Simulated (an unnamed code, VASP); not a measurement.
**One calculation of Y4I, two programs**

The input INCAR:

```
ALGO     = Normal         # electronic algorithm
EDIFF    = 1E-7           # SCF threshold, eV
EDIFFG   = -0.01          # ionic threshold
ENCUT    = 500            # plane-wave cutoff, eV
GGA      = PE             # functional
GGA_COMPAT= False        
IBRION   = 2              # ionic algorithm
ISIF     = 3              # what is computed and relaxed
ISMEAR   = 0              # smearing method
LASPH    = True           # aspherical terms in the spheres
LCHARG   = False          # write CHGCAR
LREAL    = False          # projectors in reciprocal space
LWAVE    = False          # write WAVECAR
NELM     = 120            # most SCF steps
NELMIN   = 4            
NSW      = 100            # ionic steps
PREC     = Accurate       # precision mode
SIGMA    = 0.1            # smearing width, eV
```

File KPOINTS:

```
k-points
0
Gamma
  6 6 10
```

POSCAR

```
Y4I
1.0
    4.7151018032     -4.7817266202      0.0000000000
    4.7151018032      4.7817266202      0.0000000000
    0.0000000000      0.0000000000      3.8411890217
Y I
4 1
Direct
    0.7391010457      0.2608989543      0.5000000000
    0.2608989543      0.7391010457      0.5000000000
    0.3168165649      0.3168165649      0.0000000000
    0.6831834351      0.6831834351      0.0000000000
    0.0000000000      0.0000000000      0.0000000000
```

Input for the unnamed code:

```yaml
crystal:
  lattice:
    - [4.7151018032, -4.7817266202, 0.0]
    - [4.7151018032, 4.7817266202, 0.0]
    - [0.0, 0.0, 3.8411890217]
  atoms:
    - { symbol: "Y", position: [0.7391010457, 0.2608989543, 0.5] }
    - { symbol: "Y", position: [0.2608989543, 0.7391010457, 0.5] }
    - { symbol: "Y", position: [0.3168165649, 0.3168165649, 0.0] }
    - { symbol: "Y", position: [0.6831834351, 0.6831834351, 0.0] }
    - { symbol: I, position: [0.0, 0.0, 0.0] }
basis:
  ecutwfc: 420
kpoints:
  mp_grid: { grid: [6, 6, 10] }
hamiltonian:
  xc: pbe
scf:
  occupations: { method: gaussian, width: 0.1 }
output:
  forces: true
  stress: true
  eigenvalues: true
relax:
  adjacent_minimum: "off"
  f_tol: 0.01
  max_steps: 80
  cell: { stress_tol: 0.05 }
```

Change from the starting cell: species swapped into the OsCl4 type (Cmmm, No. 65).

Alike in both runs: task relaxation of cell and atoms; functional PBE; k mesh 6 × 6 × 10; occupations gaussian, width 0.1 eV; no spin polarisation.

|  | VASP | unnamed code |
| --- | --- | --- |
| version | VASP 6.6.1 | unnamed code |
| potentials or method | VASP PAW PBE potentials, release 64 (Y_sv, I) | scalar-relativistic, plane waves, PAW |
| plane-wave cutoff (eV) | 500 | 420 |
| valence electrons in the cell | 51 | 61 |

```tsv
	VASP	unnamed code	unnamed code less VASP
gap on the k mesh at the Fermi level, each at its own relaxed structure (eV)	none	none	-
relaxed volume (Å³/atom)	34.73	34.78	+0.050
relaxed length of the cell vector where the two differ most in proportion (Å)	6.720	6.724	+0.0039
```

A gap of «none» marks a metal or a gap that the smearing closes. VASP's potentials hold 51 valence electrons a cell and the unnamed code's 61, so a difference there can come from the potentials and not from the codes.

Spin-orbit coupling is off throughout.

Cost of the runs:

|  | unnamed code | VASP |
| --- | --- | --- |
| wall time | 256 s | not given |
| run on | 1 thread | 1 core |
| processor | Intel Xeon at 2.5 GHz (Skylake/Cascade Lake) | virtual AMD Turin |
| launch command | `dft run input.yaml --threads 1 --pin off --max-ram 2560MiB --backend cpu --events-out ev --progress --plain --runs-dir out` | `mpirun -np 1 vasp_std > vasp.out` |

Each run was timed once on a host shared with other jobs, which can slow it. The unnamed code's time covers its whole relaxation, of 4 steps. The unnamed code was a development build.
